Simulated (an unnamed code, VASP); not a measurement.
# One calculation of NaLu, two programs

```
Na Lu
1.0
     3.94189    0.00000    0.00000
     0.00000    3.94189    0.00000
     0.00000    0.00000    3.94189
Na Lu
1 1
Direct
  0.00000 0.00000 0.00000
  0.50000 0.50000 0.50000
```

Change from the starting cell: species swapped into the SrTl type (Pm-3m, No. 221).

Alike in both runs: functional PBE; k mesh 14 × 14 × 14; occupations gaussian, width 0.1 eV; no spin polarisation.

The unnamed code relaxed the structure, and its values are those at the end. VASP's run is a single point on that final structure, the one shown.

```csv
,VASP,unnamed code
version,VASP 6.6.1,unnamed code
potentials or method,"VASP PAW PBE potentials, release 64 (Na_pv, Lu)","scalar-relativistic, plane waves, PAW"
plane-wave cutoff (eV),520,420
valence electrons in the cell,32,34
```

```tsv
	VASP	unnamed code	unnamed code less VASP
gap on the k mesh at the Fermi level (eV)	none	none	-
pressure (GPa)	0.0	0.0	+0.01
```

A gap of «none» marks a metal or a gap that the smearing closes. The functional is the same, so the differences come from potentials, cutoffs and numerics. VASP's potentials hold 32 valence electrons a cell and the unnamed code's 34, so a difference there can come from the potentials and not from the codes.

Neither program's run includes spin-orbit coupling.

Time and hardware:

- unnamed code: 57 s of wall time on 1 thread of an AMD EPYC 7R43 (Zen 3), started by `dft run input.yaml --threads 1 --pin off --max-ram 2048MiB --backend cpu --events-out ev --progress --plain --runs-dir out`.

Each time is that of a single run on a host shared with other jobs, which can slow it. The unnamed code's time covers its whole relaxation, of 4 steps. The unnamed code was a development build. These times show the scale of the cost.
